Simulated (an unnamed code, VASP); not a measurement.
# One calculation of SiO2, two programs

POSCAR

```
SiO2
1.0
    4.9831211800      0.0000000000      0.0000000000
    0.0000000000      4.9831211800      0.0000000000
    0.0000000000      0.0000000000      6.9224337800
Si O
4 8
Direct
    0.8020595700      0.8020595700      0.5000000000
    0.6979404300      0.3020595700      0.2500000000
    0.1979404300      0.1979404300      0.0000000000
    0.3020595700      0.6979404300      0.7500000000
    0.2616871100      0.3914946500      0.8189259800
    0.1085053500      0.7616871100      0.5689259800
    0.7383128900      0.6085053500      0.3189259800
    0.8914946500      0.2383128900      0.0689259800
    0.7616871100      0.1085053500      0.4310740200
    0.6085053500      0.7383128900      0.6810740200
    0.2383128900      0.8914946500      0.9310740200
    0.3914946500      0.2616871100      0.1810740200
```

INCAR.step1

```
SYSTEM = SiO2
ALGO = Normal ; EDIFF = 1E-4
ENCUT = 520 ; GGA = PE
ISMEAR = -1 ; KPAR = 4
LASPH = .True. ; LCHARG = .False.
LREAL = .False. ; LWAVE = .True.
NELM = 60 ; PREC = Accurate
SIGMA = 0.02
```

INCAR.step2

```
SYSTEM = SiO2
ALGO = Normal ; EDIFF = 1E-7
EDIFFG = -0.01 ; ENCUT = 520
IBRION = 2 ; ISIF = 2
ISMEAR = -1 ; ISTART = 1
KPAR = 4 ; LASPH = .True.
LCHARG = .False. ; LMIXTAU = .True.
LREAL = .False. ; LWAVE = .False.
METAGGA = R2SCAN ; NELM = 60
NSW = 50 ; PREC = Accurate
SIGMA = 0.02
```

File KPOINTS:

```
k-points
0
Gamma
  6 6 4
  0 0 0
```

Input for the unnamed code:

```yaml
crystal:
  lattice:
    - [4.98312118, 0.0, 0.0]
    - [0.0, 4.98312118, 0.0]
    - [0.0, 0.0, 6.92243378]
  atoms:
    - { symbol: Si, position: [0.80205957, 0.80205957, 0.5] }
    - { symbol: Si, position: [0.69794043, 0.30205957, 0.25] }
    - { symbol: Si, position: [0.19794043, 0.19794043, 0.0] }
    - { symbol: Si, position: [0.30205957, 0.69794043, 0.75] }
    - { symbol: O, position: [0.26168711, 0.39149465, 0.81892598] }
    - { symbol: O, position: [0.10850535, 0.76168711, 0.56892598] }
    - { symbol: O, position: [0.73831289, 0.60850535, 0.31892598] }
    - { symbol: O, position: [0.89149465, 0.23831289, 0.06892598] }
    - { symbol: O, position: [0.76168711, 0.10850535, 0.43107402] }
    - { symbol: O, position: [0.60850535, 0.73831289, 0.68107402] }
    - { symbol: O, position: [0.23831289, 0.89149465, 0.93107402] }
    - { symbol: O, position: [0.39149465, 0.26168711, 0.18107402] }
  symmetry: { tolerance: 0.0003 }
hamiltonian:
  xc: r2scan
  pseudopotentials: { kind: paw, paw: { folder: soft_1 } }
basis:
  ecutwfc: 500
magnetization:
  spin_polarized: false
scf:
  occupations: { method: fermi_dirac, width: 0.02 }
kpoints:
  mp_grid: { grid: [6, 6, 4], shift: [0, 0, 0] }
  band_path:
    path:
      - [0.0, 0.0, 0.0]
      - [0.0, 0.5, 0.0]
      - [0.5, 0.5, 0.0]
      - [0.0, 0.0, 0.0]
      - [0.0, 0.0, 0.5]
      - [0.0, 0.5, 0.5]
      - [0.5, 0.5, 0.5]
      - [0.0, 0.0, 0.5]
      - [0.0, 0.5, 0.0]
      - [0.0, 0.5, 0.5]
      - [0.5, 0.5, 0.0]
    npoints: 7
output:
  forces: true
  stress: true
  eigenvalues: true
  write_potential: true
  elf: true
  volumetric_format: npy
  dos: { e_range: [-12, 8], de: 0.05 }
relax:
  max_steps: 30
```

Alike in both runs: task relaxation of the atoms; functional r2SCAN; k mesh 6 × 6 × 4; occupations fermi-dirac, width 0.02 eV; no spin polarisation.

```csv
,VASP,unnamed code
version,VASP 6.6.1,unnamed code
potentials or method,"VASP PAW PBE potentials, release 64 (Si, O)",PAW plane waves
plane-wave cutoff (eV),520,500
valence electrons in the cell,64,64
```

The unnamed code gave:

* gap on the k mesh at the Fermi level, each at its own relaxed structure (eV): 6.35

Problem. What did VASP give for the same quantities?

Solution. gap on the k mesh at the Fermi level, each at its own relaxed structure (eV): 6.34.

VASP's potentials were made for PBE, not for r2SCAN. The unnamed code's warnings: stress scf threshold loose.

How long it took:

|  | unnamed code | VASP |
| --- | --- | --- |
| wall time | 75 s | not given |
| run on | 4 threads | 4 cores (one MPI rank each) |
| processor | Arm Neoverse N1 | AMD EPYC 7R43 (Zen 3) |
| launch command | `dft run input.yaml --threads 4 --pin off --max-ram 10240MiB --backend cpu --events-out ev --progress --plain --runs-dir out` | `mpirun -np 4 vasp_std > vasp.out` |

Each time is that of a single run on a shared host, so it is rough. The unnamed code's time covers its whole relaxation, of 2 steps. The unnamed code was a development build. These times show the scale of the cost.
